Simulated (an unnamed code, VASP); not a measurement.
Ge: VASP beside the unnamed code

```xyz
2
Lattice="0.0000 2.8374 2.8374 2.8374 0.0000 2.8374 2.8374 2.8374 0.0000" Properties=species:S:1:pos:R:3 pbc="T T T"
Ge    0.0000    0.0000    0.0000
Ge    1.4187    1.4187    1.4187
```

Alike in both runs: task single point; functional LDA; k mesh 6 × 6 × 6; occupations gaussian, width 0.1 eV; no spin polarisation.

|  | VASP | unnamed code |
| --- | --- | --- |
| version | VASP 6.6.1 | unnamed code |
| potentials or method | VASP PAW LDA potentials, release 64 (Ge_d) | scalar-relativistic, plane waves, PAW |
| plane-wave cutoff (eV) | 500 | 420 |
| valence electrons in the cell | 28 | 28 |

The unnamed code gave:

| Quantity | Value |
| --- | --- |
| gap on the k mesh at the Fermi level (eV) | none |
| pressure (GPa) | -1.7 |

**Question.** What did VASP give for the same quantities?

**Answer.** gap on the k mesh at the Fermi level (eV): none; pressure (GPa): -1.6.

LDA's correlation is that of Perdew and Zunger in VASP and of Perdew and Wang (1992) in the unnamed code. A gap of «none» marks a metal or a gap that the smearing closes.

How long it took:

|  | VASP | unnamed code |
| --- | --- | --- |
| wall time | not given | 0.85 s |
| run on | 1 core | 4 threads |
| processor | Intel Xeon 8481C | Intel Xeon at 2.7 GHz |
| launch command | `mpirun -np 1 vasp_std > vasp.out` | `dft run input.yaml --threads 4 --pin off --max-ram 8192MiB --backend cpu --events-out ev --progress --plain --runs-dir out` |

Each time is that of a single run on a shared host, so it is rough. A time includes anything else that the run computed. The unnamed code was a development build.
